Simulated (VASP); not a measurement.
# MoS2 in VASP: settings compared

The runs below take MoS2 through relaxation of cell and atoms, with PBE, PBEsol, LDA, r2SCAN.

All numbers are computed with VASP 6.6.1; they aren't measurements. Logs are shortened: lines on timing, memory, paths and dates and some standing lists are left out, and cuts for length are marked.

**1. The cell of the first run**

The cell holds a slab with vacuum, 3 atoms: a = 3.468 Å, b = 3.468 Å, c = 18.000 Å, α = 90.00°, β = 90.00°, γ = 120.00°.

**2. Relaxation of cell and atoms, PBE**

File INCAR:

```
SYSTEM = MoS2
ALGO = Normal
DIPOL = 0.5 0.5 0.500
EDIFF = 1E-7
EDIFFG = -0.005
ENCUT = 500
GGA = PE
GGA_COMPAT = .FALSE.
IBRION = 2
IDIPOL = 3
ISIF = 3
ISMEAR = -1
LASPH = .TRUE.
LATTICE_CONSTRAINTS = .TRUE. .TRUE. .FALSE.
LCHARG = .FALSE.
LDIPOL = .TRUE.
LREAL = .FALSE.
LWAVE = .FALSE.
NELM = 120
NELMDL = -8
NELMIN = 4
NSW = 80
PREC = Accurate
SIGMA = 0.02
```

File KPOINTS:

```
k-points
0
G
  12 12 1
  0 0 0
```

File POSCAR:

```
MoS2
1.0
    3.4681845800      0.0000000000      0.0000000000
   -1.7340922900      3.0035359513      0.0000000000
    0.0000000000      0.0000000000     18.0000000000
Mo S
1 2
Direct
    0.3333333333      0.6666666667      0.5000000000
    0.6666666667      0.3333333333      0.5940627489
    0.6666666667      0.3333333333      0.4059372511
```

Potentials or basis: VASP PAW PBE potentials, release 64 (Mo_sv, S).

Launch:

```sh
$ cat potpaw_PBE.64/Mo_sv/POTCAR potpaw_PBE.64/S/POTCAR > POTCAR
$ mpirun -np 1 vasp_std > vasp.out
```

OUTCAR:

```text
SYSTEM = MoS2
   EDIFF = 1E-7
   EDIFFG = -0.005
   ENCUT = 500
   GGA = PE
   IBRION = 2
   ISIF = 3
   ISMEAR = -1
   LASPH = .TRUE.
   LREAL = .FALSE.
   NELM = 120
   NELMDL = -8
   NELMIN = 4
   NSW = 80
   PREC = Accurate

 ion  position               nearest neighbor table
   1  0.333  0.667  0.500-   2 2.62   3 2.62   2 2.62   3 2.62   2 2.62   3 2.62
   2  0.667  0.333  0.594-   1 2.62   1 2.62   1 2.62
   3  0.667  0.333  0.406-   1 2.62   1 2.62   1 2.62

  LATTYP: Found a hexagonal cell.
 ALAT       =     3.4681845800
 C/A-ratio  =     5.1900351855

  Lattice vectors:

 A1 = (   3.4681845800,   0.0000000000,   0.0000000000)
 A2 = (  -1.7340922900,   3.0035359513,   0.0000000000)
 A3 = (   0.0000000000,   0.0000000000,  18.0000000000)

Analysis of symmetry for initial positions (statically):
=====================================================================
 Subroutine PRICEL returns:
 Original cell was already a primitive cell.

 Routine SETGRP: Setting up the symmetry group for a
 hexagonal supercell.

 Subroutine GETGRP returns: Found 12 space group operations
 (whereof 12 operations were pure point group operations)
 out of a pool of 24 trial point group operations.

The static configuration has the point symmetry D_3h.

Analysis of symmetry for dynamics (positions and initial velocities):
=====================================================================
 Subroutine PRICEL returns:
 Original cell was already a primitive cell.

 Routine SETGRP: Setting up the symmetry group for a
 hexagonal supercell.

 Subroutine GETGRP returns: Found 12 space group operations
 (whereof 12 operations were pure point group operations)
 out of a pool of 24 trial point group operations.

The dynamic configuration has the point symmetry D_3h.

 Subroutine INISYM returns: Found 12 space group operations
 (whereof 12 operations are pure point group operations),
 and found     1 'primitive' translations

----------------------------------------------------------------------------------------

                                     Primitive cell

  volume of cell :     187.5027

  direct lattice vectors                    reciprocal lattice vectors
     3.468184580  0.000000000  0.000000000     0.288335288  0.166470456  0.000000000
    -1.734092290  3.003535951  0.000000000     0.000000000  0.332940912  0.000000000
     0.000000000  0.000000000 18.000000000     0.000000000  0.000000000  0.055555556

  length of vectors
     3.468184580  3.468184580 18.000000000     0.332940912  0.332940912  0.055555556

  position of ions in fractional coordinates (direct lattice)
     0.333333333  0.666666667  0.500000000
     0.666666667  0.333333333  0.594062749
     0.666666667  0.333333333  0.405937251

  ion indices of the primitive-cell ions
   primitive index   ion index
                 1           1
                 2           2
                 3           3

----------------------------------------------------------------------------------------

 KPOINTS: k-points

Automatic generation of k-mesh.
 Grid dimensions read from file:
 generate k-points for:   12   12    1

 Generating k-lattice:

  Cartesian coordinates                     Fractional coordinates (reciprocal lattice)
     0.024027941  0.013872538  0.000000000     0.083333333 -0.000000000  0.000000000
     0.000000000  0.027745076  0.000000000     0.000000000  0.083333333  0.000000000
     0.000000000  0.000000000  0.055555556     0.000000000  0.000000000  1.000000000

  Length of vectors
     0.027745076  0.027745076  0.055555556

  Shift w.r.t. Gamma in fractional coordinates (k-lattice)
     0.000000000  0.000000000  0.000000000

 Subroutine IBZKPT returns following result:
 ===========================================

 Found     19 irreducible k-points:

 Following reciprocal coordinates:
            Coordinates               Weight
  0.000000  0.000000  0.000000      1.000000
  0.083333  0.000000  0.000000      6.000000
  0.166667  0.000000  0.000000      6.000000
  0.250000  0.000000  0.000000      6.000000
  0.333333 -0.000000  0.000000      6.000000
  0.416667  0.000000  0.000000      6.000000
[... 11 lines left out ...]
  0.333333  0.250000  0.000000     12.000000
  0.333333  0.333333  0.000000      2.000000
   k-points           NKPTS =     19   k-points in BZ     NKDIM =     19   number of bands    NBANDS=     17
   number of dos      NEDOS =    301   number of ions     NIONS =      3
   total plane-waves  NPLWV = 109760
   dimension x,y,z NGX =    28 NGY =   28 NGZ =  140
   dimension x,y,z NGXF=    56 NGYF=   56 NGZF=  280
   ions per type =               1   2
   NGX,Y,Z   is equivalent  to a cutoff of  13.42, 13.42, 12.93 a.u.
   NGXF,Y,Z  is equivalent  to a cutoff of  26.84, 26.84, 25.86 a.u.
 SYSTEM =  MoS2
   PREC   = accura    normal or accurate (medium, high low for compatibility)
   ISTART =      0    job   : 0-new  1-cont  2-samecut
   ICHARG =      2    charge: 1-file 2-atom 10-const
   ISPIN  =      1    spin polarized calculation?
   LNONCOLLINEAR =      F non collinear calculations
   LSORBIT =      F    spin-orbit coupling
   LASPH  =      T    aspherical Exc in radial PAW
   ENCUT  =  500.0 eV  36.75 Ry    6.06 a.u.   6.32  6.32 32.82*2*pi/ulx,y,z
   NELM   =    120;   NELMIN=  4; NELMDL= -8     # of ELM steps
   EDIFF  = 0.1E-06   stopping-criterion for ELM
   LREAL  =      F    real-space projection
   EDIFFG = -.5E-02   stopping-criterion for IOM
   NSW    =     80    number of steps for IOM
   IBRION =      2    ionic relax: 0-MD 1-quasi-New 2-CG
   NFREE  =      1    steps in history (QN), initial steepest desc. (CG)
   ISIF   =      3    stress and relaxation
   ISYM   =      2    0-nonsym 1-usesym 2-fastsym
   POTIM  = 0.5000    time-step for ionic-motion
   TEBEG  =    0.0;   TEEND  =   0.0 temperature during run
   PSTRESS=    0.0 pullay stress
   NELECT =      26.0000    total number of electrons
   NUPDOWN=      -1.0000    fix difference up-down
   EMIN   =  10.00;   EMAX   =-10.00  energy-range for DOS
   EFERMI =   0.00;   METHOD = LEGACY
   ISMEAR =    -1;   SIGMA  =   0.02  broadening in eV -4-tet -1-fermi 0-gaus
   EFERMI_NEDOS =   21; number of points for ismear=-14 and -15
   IALGO  =     38    algorithm
   IMIX   =      4    mixing-type and parameters
     AMIX     =   0.40;   BMIX     =  1.00
     AMIX_MAG =   1.60;   BMIX_MAG =  1.00
  volume/ion in A,a.u.               =      62.50       421.78
  Fermi-wavevector in a.u.,A,eV,Ry     =   0.847351  1.601262  9.769038  0.718004
  Thomas-Fermi vector in A             =   1.962843
   LORBIT       =      0    0 simple, 1 ext, 2 COOP (PROOUT), +10 PAW based schemes
   GGA     = PE    functional components
   LHFCALC =     F    Hartree Fock is set to
   AEXX    =    0.0000 exact exchange contribution
   IVDW    =     0    specifies the selected vdW correction
   LEPSILON=     F    determine dielectric tensor
   LRPA    =     F    only Hartree local field effects (RPA)
 conjugate gradient relaxation of ions
 non-spin polarized calculation
  energy-cutoff  :      500.00
  volume of cell :      187.50
 maximum number of plane-waves:      4785
 NGX is ok and might be reduce to    28
   NGX = 13   NGY = 13   NGZ = 65

--------------------------------------- Ionic step        1  -------------------------------------------

 number of electron      25.9999997 magnetization

 Free energy of the ion-electron system (eV)
  ---------------------------------------------------
  ext. energy  EPLUGINS =         0.00000000
  ---------------------------------------------------
  free energy    TOTEN  =       -20.61663371 eV

  energy without entropy =      -20.61663371  energy(sigma->0) =      -20.61663371

------------------------ aborting loop because EDIFF is reached ----------------------------------------

  FORCE on cell =-STRESS in cart. coord.  units (eV):
  Direction    XX          YY          ZZ          XY          YZ          ZX
  --------------------------------------------------------------------------------------
  -------------------------------------------------------------------------------------
  Total       -8.6452888     -8.6452888     -9.2692090      0.0000000      0.0000000      0.0000000
  in kB      -73.8724574    -73.8724574    -79.2037445      0.0000000      0.0000000      0.0000000
  external PRESSURE =     -75.6495531 kB  Pullay stress =       0.0000000 kB

 VOLUME and BASIS-vectors are now :
 -----------------------------------------------------------------------------
  energy-cutoff  :      500.00
  volume of cell :      187.50
      direct lattice vectors                 reciprocal lattice vectors
     3.468184580  0.000000000  0.000000000     0.288335288  0.166470456  0.000000000
    -1.734092290  3.003535951  0.000000000     0.000000000  0.332940912  0.000000000
     0.000000000  0.000000000 18.000000000     0.000000000  0.000000000  0.055555556
[... 223 lines left out ...]
 POSITION                                       TOTAL-FORCE (eV/Angst)
 -----------------------------------------------------------------------------------
     -0.00000      1.84270      9.00000        -0.000000      0.000000      0.000000
      1.59583      0.92135     10.56337         0.000000     -0.000000     -0.066262
      1.59583      0.92135      7.43663         0.000000     -0.000000      0.066262
 -----------------------------------------------------------------------------------
    total drift:                                0.000000     -0.000000     -0.000000

  FREE ENERGIE OF THE ION-ELECTRON SYSTEM (eV)
  ---------------------------------------------------
  free  energy   TOTEN  =       -21.8557449323 eV

  energy  without entropy=      -21.8557449323  energy(sigma->0) =      -21.85574493

 dipolmoment           0.000000      0.000000      0.000000 electrons x Angstroem

--------------------------------------- Ionic step        8  -------------------------------------------

 number of electron      25.9999998 magnetization

 dipolmoment           0.000000      0.000000     -0.000000 electrons x Angstroem

 Free energy of the ion-electron system (eV)
  ---------------------------------------------------
  ext. energy  EPLUGINS =         0.00000000
  ---------------------------------------------------
  free energy    TOTEN  =       -21.85653305 eV

  energy without entropy =      -21.85653305  energy(sigma->0) =      -21.85653305

 E-fermi :  -1.1215     XC(G=0):  -4.2436

 val. band max:       -1.5977960170   @ k =   0.0000   0.0000   0.0000
 cond. band min:       0.0696010291   @ k =   0.3333   0.3333   0.0000
 fundamental gap:      1.6673970461
 Fermi energy:        -1.1214879401

 k-point     1 :       0.0000    0.0000    0.0000
  band No.  band energies     occupation
      1     -62.4644      2.00000
      2     -36.6028      2.00000
      3     -36.4005      2.00000
      4     -36.4005      2.00000
      5     -15.6647      2.00000
      6     -14.3648      2.00000
[... 9 lines left out ...]
     16       1.4109      0.00000
     17       1.4109      0.00000
[... 341 lines left out ...]
 k-point    19 :       0.3333    0.3333    0.0000
  band No.  band energies     occupation
      1     -62.4225      2.00000
      2     -36.6781      2.00000
      3     -36.6359      2.00000
      4     -36.5194      2.00000
      5     -13.5360      2.00000
      6     -13.4632      2.00000
[... 9 lines left out ...]
     16       1.9470      0.00000
     17       3.2748      0.00000

------------------------ aborting loop because EDIFF is reached ----------------------------------------

 vacuum level on the upper side and lower side of the slab       (xc-potential included)        -0.011        -0.011

  FORCE on cell =-STRESS in cart. coord.  units (eV):
  Direction    XX          YY          ZZ          XY          YZ          ZX
  --------------------------------------------------------------------------------------
  -------------------------------------------------------------------------------------
  Total        0.0001295      0.0001295     -0.0105401      0.0000000      0.0000000     -0.0000000
  in kB        0.0013127      0.0013127     -0.1068569      0.0000000      0.0000000     -0.0000000
  external PRESSURE =      -0.0347438 kB  Pullay stress =       0.0000000 kB

 VOLUME and BASIS-vectors are now :
 -----------------------------------------------------------------------------
  energy-cutoff  :      500.00
  volume of cell :      158.04
      direct lattice vectors                 reciprocal lattice vectors
     3.184015721 -0.000000000  0.000000000     0.314068801  0.181327707  0.000000000
    -1.592007860  2.757438500  0.000000000     0.000000000  0.362655414  0.000000000
     0.000000000  0.000000000 18.000000000     0.000000000  0.000000000  0.055555556

 POSITION                                       TOTAL-FORCE (eV/Angst)
 -----------------------------------------------------------------------------------
     -0.00000      1.83829      9.00000         0.000000     -0.000000      0.000000
      1.59201      0.91915     10.56203        -0.000000      0.000000      0.004560
      1.59201      0.91915      7.43797        -0.000000      0.000000     -0.004560
 -----------------------------------------------------------------------------------
    total drift:                                0.000000     -0.000000     -0.000000

  FREE ENERGIE OF THE ION-ELECTRON SYSTEM (eV)
  ---------------------------------------------------
  free  energy   TOTEN  =       -21.8565330480 eV

  energy  without entropy=      -21.8565330480  energy(sigma->0) =      -21.85653305

 reached required accuracy - stopping structural energy minimisation

 vacuum level on the upper side and lower side of the slab         4.312         4.312
```

It took 11 min on 1 thread of Intel Xeon Platinum 8259CL at 2.50GHz (Skylake/Cascade Lake), shared host; peak memory 0.37 GiB.

What came out:

| Property | Result |
| --- | --- |
| Free energy | -21.8565 eV |
| Relaxed cell | a = 3.184 Å, b = 3.184 Å, c = 18.000 Å, α = 90.00°, β = 90.00°, γ = 120.00° |
| Space group after relaxing (to 0.1 Å) | P-6m2 (No. 187) |
| Energy gained by relaxing | 413.3 meV/atom |
| Ionic steps | 8 |
| Largest force after relaxing | 0.005 eV/Å |
| Band gap on the k mesh | 1.67 eV (least direct gap 1.68 eV) |

Forces in eV/Å, atoms in the order of the input:
```
Mo   0.000  0.000  0.000
S    0.000  0.000  0.005
S    0.000  0.000 -0.005
```

Step by step:
| step | energy change (eV) | largest force (eV/Å) | pressure (GPa) | volume (Å³) |
| --- | --- | --- | --- | --- |
| 1 | 0.0000 | 2.7309 | -7.56 | 187.50 |
| 2 | -0.7352 | 1.5548 | 8.18 | 138.99 |
| 3 | -1.2102 | 0.5917 | -0.45 | 154.78 |
| 4 | -1.2104 | 0.5255 | -0.19 | 154.16 |
| 5 | -1.2346 | 0.1811 | 0.05 | 156.07 |
| 6 | -1.2393 | 0.0655 | 0.23 | 157.39 |
| 7 | -1.2391 | 0.0663 | -0.27 | 158.79 |
| 8 | -1.2399 | 0.0046 | 0.00 | 158.04 |

Final structure:
```
CELL_PARAMETERS angstrom
3.18402 0.00000 0.00000
-1.59201 2.75744 0.00000
0.00000 0.00000 18.00000
ATOMIC_POSITIONS crystal
Mo 0.33333 0.66667 0.50000
S 0.66667 0.33333 0.58678
S 0.66667 0.33333 0.41322
```

Caveat: the volume moved by over 15 % at a fixed basis, so the end points are rough; the relaxation moved the vacuum too, so the length across it says nothing of the material.

**3. Relaxation of cell and atoms, PBEsol**

This run uses another cell than the first one.

File INCAR:

```
PREC     = Accurate       # precision mode
ENCUT    = 500            # plane-wave cutoff, eV
EDIFF    = 1E-7           # SCF threshold, eV
ISMEAR   = -1             # smearing method
SIGMA    = 0.02           # smearing width, eV
LREAL    = F              # projectors in reciprocal space
LASPH    = T              # aspherical terms in the spheres
NELM     = 120            # most SCF steps
ALGO     = Normal         # electronic algorithm
ISIF     = 3              # what is computed and relaxed
LWAVE    = F              # write WAVECAR
LCHARG   = F              # write CHGCAR
LDIPOL   = T            
IDIPOL   = 3            
DIPOL    = 0.5 0.5 0.294
GGA      = PS             # functional
IBRION   = 2              # ionic algorithm
NSW      = 80             # ionic steps
EDIFFG   = -0.005         # ionic threshold
GGA_COMPAT= F            
NELMIN   = 4            
NELMDL   = -8           
LATTICE_CONSTRAINTS= .TRUE. .TRUE. .FALSE.
```

File KPOINTS:

```
Automatic mesh
0
Gamma
  12 12 1
```

File POSCAR:

```
MoS2
1.0
    3.1851968054      0.0000000000      0.0000000000
   -1.5925984027      2.7584613495      0.0000000000
    0.0000000000      0.0000000000     30.5725179208
Mo S
1 2
Direct
    0.3333333333      0.6666666667      0.2943820337
    0.6666666667      0.3333333333      0.3454923977
    0.6666666667      0.3333333333      0.2432716697
```

Potentials or basis: VASP PAW PBE potentials, release 64 (Mo_sv, S).

Launch:

```sh
$ cat potpaw_PBE.64/Mo_sv/POTCAR potpaw_PBE.64/S/POTCAR > POTCAR
$ mpirun -np 1 vasp_std > vasp.out
```

Run time: 8.5 min. Hardware: 1 thread of Intel Xeon Platinum 8259CL at 2.50GHz (Skylake/Cascade Lake), shared host; peak memory 0.41 GiB.

The run converged. Its results:

* Free energy: -23.4254 eV
* Relaxed cell: a = 3.140 Å, b = 3.140 Å, c = 30.573 Å, α = 90.00°, β = 90.00°, γ = 120.00°
* Space group after relaxing (to 0.1 Å): P-6m2 (No. 187)
* Energy gained by relaxing: 8.5 meV/atom
* Ionic steps: 9
* Band gap on the k mesh: 1.81 eV

Step by step:
| step | energy change (eV) | largest force (eV/Å) | pressure (GPa) | volume (Å³) |
| --- | --- | --- | --- | --- |
| 1 | 0.0000 | 0.3614 | -0.89 | 268.62 |
| 2 | 0.0061 | 0.5655 | 1.15 | 254.39 |
| 3 | -0.0251 | 0.0575 | 0.01 | 261.75 |
| 4 | -0.0251 | 0.0662 | 0.03 | 261.62 |
| 5 | -0.0253 | 0.0301 | 0.02 | 261.27 |
| 6 | -0.0254 | 0.0045 | 0.01 | 261.01 |
| 7 | -0.0254 | 0.0061 | 0.01 | 261.03 |
| 8 | -0.0254 | 0.0082 | -0.02 | 261.24 |
| 9 | -0.0254 | 0.0001 | 0.00 | 261.11 |

Final structure:
```xyz
3
Lattice="3.1404 0.0000 0.0000 -1.5702 2.7197 0.0000 0.0000 0.0000 30.5725" Properties=species:S:1:pos:R:3 pbc="T T T"
Mo    0.0000    1.8131    9.0000
S     1.5702    0.9066   10.5585
S     1.5702    0.9066    7.4415
```

Levels at points of the mesh, in eV from the valence-band top:
```
           k point  band 9  band 10  band 11  band 12  band 13  band 14  band 15  band 16  band 17
(0.00, 0.00, 0.00)   -2.62    -1.86    -1.46    -1.46    -0.08     2.90     2.90     3.17     3.17
(0.50, 0.00, 0.00)   -4.18    -3.20    -1.93    -0.88    -0.66     2.41     2.92     3.97     4.49
```

Caveat: the relaxation moved the vacuum too, so the length across it says nothing of the material; the PAW data sets were made with another functional, which shifts forces and pressure a little.

(Part 1 of 2 ends here.)
